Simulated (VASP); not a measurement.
Wanted: the native input for a VASP 6.6.1 run.

- Task: single point
- Functional: PBE
- Potentials or basis: VASP PAW PBE potentials, release 64 (Ca_sv, O)
- Cutoff: 600 eV
- k mesh: 4 × 4 × 4
- Occupations: gaussian, width 0.01 eV
- Spin: no spin polarisation
- Dipole correction: no
- Further INCAR settings: ALGO = Normal; EDIFF = 1e-06; NBANDS = 15

The structure of CaO lies in POSCAR:

```
CaO
1.0
    0.0000000000      2.2734479300      2.2734479300
    2.2734479300      0.0000000000      2.2734479300
    2.2734479300      2.2734479300      0.0000000000
Ca O
1 1
Direct
    0.0000000000      0.0000000000      0.0000000000
    0.5000000000      0.5000000000      0.5000000000
```

These files were run (other wordings do the same):

INCAR

```
SYSTEM = CaO
  PREC = Accurate
  ENCUT = 600
  EDIFF = 1E-6
  ISMEAR = 0
  SIGMA = 0.01
  LREAL = .False.
  LASPH = .True.
  NELM = 120
  ALGO = Normal
  ISIF = 2
  LWAVE = .False.
  LCHARG = .False.
  GGA = PE
  NBANDS = 15
  GGA_COMPAT = .False.
```

KPOINTS

```
regular mesh
0
Gamma
  4 4 4
  0 0 0
```

Potentials or basis: VASP PAW PBE potentials, release 64 (Ca_sv, O).

Command:

```bash
$ cat potpaw_PBE.64/Ca_sv/POTCAR potpaw_PBE.64/O/POTCAR > POTCAR
$ mpirun -np 1 vasp_std > vasp.out
```

It gave:

* Pressure: 29.6 GPa
* Band gap on the k mesh: 3.50 eV (least direct gap 3.81 eV)

Caveat: the k points lie up to 0.60 Å⁻¹ apart.

Run time: 7.4 s on 1 thread of Intel(R) Xeon(R) Platinum 8559C (Emerald Rapids) (shared host), peak memory 0.15 GiB.
